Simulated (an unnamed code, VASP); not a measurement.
One calculation of MgSe, two programs

```
Mg Se
1.0
     4.49026    0.00000    0.00000
    -2.24513    3.88868    0.00000
     0.00000    0.00000    2.75881
Mg Se
1 1
Direct
  0.00000 0.00000 0.00000
  0.66667 0.33333 0.50000
```

Alike in both runs: task single point; functional PBE; k mesh 7 × 7 × 10; occupations fermi-dirac, width 0.05 eV; no spin polarisation.

|  | VASP | unnamed code |
| --- | --- | --- |
| version | VASP 6.6.1 | unnamed code |
| potentials or method | VASP PAW PBE potentials, release 64 (Mg, Se) | unnamed-code PAW |
| plane-wave cutoff (eV) | 600 | 420 |
| valence electrons in the cell | 8 | 26 |

The unnamed code gave:

| Quantity | Value |
| --- | --- |
| gap on the k mesh at the Fermi level (eV) | none |
| pressure (GPa) | 2.8 |
| traceless stress, the component that is largest in VASP (GPa) | 9.07 |

Question: Estimate VASP's values.

Answer: gap on the k mesh at the Fermi level (eV): none; pressure (GPa): 2.7; traceless stress, the component that is largest in VASP (GPa): 9.08.

A gap of «none» marks a metal or a gap that the smearing closes. VASP's potentials hold 8 valence electrons a cell and the unnamed code's 26, so a difference there can come from the potentials and not from the codes.

Run times:

- unnamed code: 3.5 s of wall time on 2 threads of an Arm Neoverse V1, started by `dft run input.yaml --threads 2 --pin off --max-ram 5632MiB --backend cpu --events-out ev --progress --plain --runs-dir out`.

Each time is that of a single run on a shared host, so it is rough. A time includes anything else that the run computed. The unnamed code was a development build. These times show the scale of the cost.
